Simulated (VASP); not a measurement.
Here is a VASP 6.6.1 calculation.

The input INCAR:

```
ALGO = Normal
EDIFF = 1E-8
ENCUT = 600
GGA_COMPAT = False
IBRION = 6
ISIF = 3
ISMEAR = -1
LASPH = True
LCHARG = False
LREAL = False
LWAVE = False
NELM = 120
NFREE = 2
NSW = 1
POTIM = 0.015
PREC = Accurate
SIGMA = 0.1
```

File KPOINTS:

```
k-points
0
Gamma
  12 12 12
```

File POSCAR:

```
Mg2Sn
1.0
    0.0000000000      3.2045282963      3.2045282963
    3.2045282963      0.0000000000      3.2045282963
    3.2045282963      3.2045282963      0.0000000000
Mg Sn
2 1
Direct
    0.2500000000      0.2500000000      0.2500000000
    0.7500000000      0.7500000000      0.7500000000
    0.0000000000      0.0000000000      0.0000000000
```

Potentials or basis: VASP PAW LDA potentials, release 64 (Mg, Sn_d).

Launch:

```console
$ cat potpaw_LDA.64/Mg/POTCAR potpaw_LDA.64/Sn_d/POTCAR > POTCAR
$ mpirun -np 1 vasp_std > vasp.out
```

Question: Estimate the elastic constants C11, C12, C44.

Answer: 115, 54, 41 GPa.

Question: Estimate the Voigt bulk modulus.

Answer: 74 GPa.

Question: What does it give for the highest phonon frequency at Γ?

Answer: 262 cm⁻¹.

Elastic tensor in Voigt notation (GPa, in the Cartesian axes of the cell as first typed):
```
115  54  54   0   0   0
 54 115  54   0   0   0
 54  54 115   0   0   0
  0   0   0  41   0   0
  0   0   0   0  41   0
  0   0   0   0   0  41
```

Note on the elastic constants: the cell is under a pressure of 6.7 GPa, the mean of the first three numbers on the first "in kB" line of OUTCAR. By convention, VASP's IBRION = 6 tables give the curvature of the energy in logarithmic strain, while the moduli and stability follow from the slopes of stress against strain. In a stressed cell the two differ by the pressure in the nine constants of the upper-left block (C11, C12, …, C33). So 6.7 GPa was added to those nine, and the others, such as C44, are unchanged. That makes C11 115 GPa in place of 108, and the Voigt bulk modulus 74 GPa in place of 68.

Caveat: the cell is under stress, which shifts elastic constants.

The LDA elastic-constant run behind this (3 atoms in its input) took 29 min of wall time on one MPI rank of AMD EPYC 9R45 (Zen 5). The host was shared with other jobs.
